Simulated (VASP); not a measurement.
Set up this calculation in VASP 6.6.1, as the native input.

```
Task                   : single point
Functional             : PBE
Potentials or basis    : VASP PAW PBE potentials, release 64 (Sn_d, Co)
Cutoff                 : 520 eV
k mesh                 : 10 × 10 × 10
Occupations            : gaussian, width 0.1 eV
Spin                   : collinear spin, ferromagnetic start
Starting moments       : [0.0, 0.0, 0.0, 3.5] μB
Dipole correction      : no
Further INCAR settings : ALGO = Normal; EDIFF = 1e-06; NBANDS = 38
```

The structure of CoSn3 lies in POSCAR:

```
CoSn3
1.0
    4.4922809632      0.0000000000      0.0000000000
    0.0000000000      4.4922809632      0.0000000000
    0.0000000000      0.0000000000      4.4922809632
Sn Co
3 1
Direct
    0.0000000000      0.5000000000      0.5000000000
    0.5000000000      0.0000000000      0.5000000000
    0.5000000000      0.5000000000      0.0000000000
    0.0000000000      0.0000000000      0.0000000000
```

One way to write it, as run:

INCAR

```
ALGO     = Normal         # electronic algorithm
EDIFF    = 1E-6           # SCF threshold, eV
ENCUT    = 520            # plane-wave cutoff, eV
GGA      = PE             # functional
ISIF     = 2              # what is computed and relaxed
ISMEAR   = 0              # smearing method
ISPIN    = 2              # spin polarisation
LASPH    = True           # aspherical terms in the spheres
LCHARG   = True           # write CHGCAR
LELF     = True           # ELF
LMAXMIX  = 4              # l up to which the mixer works
LORBIT   = 11             # projections on sites
LREAL    = False          # projectors in reciprocal space
LVHAR    = True         
LWAVE    = False          # write WAVECAR
MAGMOM   = 0 0 0 3.5      # initial moments
NBANDS   = 38             # bands
NELM     = 150            # most SCF steps
PREC     = Accurate       # precision mode
SIGMA    = 0.1            # smearing width, eV
```

KPOINTS

```
k-points
0
Gamma
  10 10 10
```

Potentials or basis: VASP PAW PBE potentials, release 64 (Sn_d, Co).

The run is started by

```bash
$ cat potpaw_PBE.64/Sn_d/POTCAR potpaw_PBE.64/Co/POTCAR > POTCAR
$ mpirun -np 1 vasp_std > vasp.out
```

It gave:

- Pressure: -0.1 GPa
- Net moment: 1.46 μB per cell
- Site moments: Sn -0.00; Co +1.51 μB
- Valence electrons inside the program's atomic spheres: Sn 12.22; Co 7.81

It took 7.3 min on 1 thread of Intel(R) Xeon(R) Platinum 8259CL CPU @ 2.50GHz (Skylake/Cascade Lake) (shared host), peak memory 0.42 GiB.
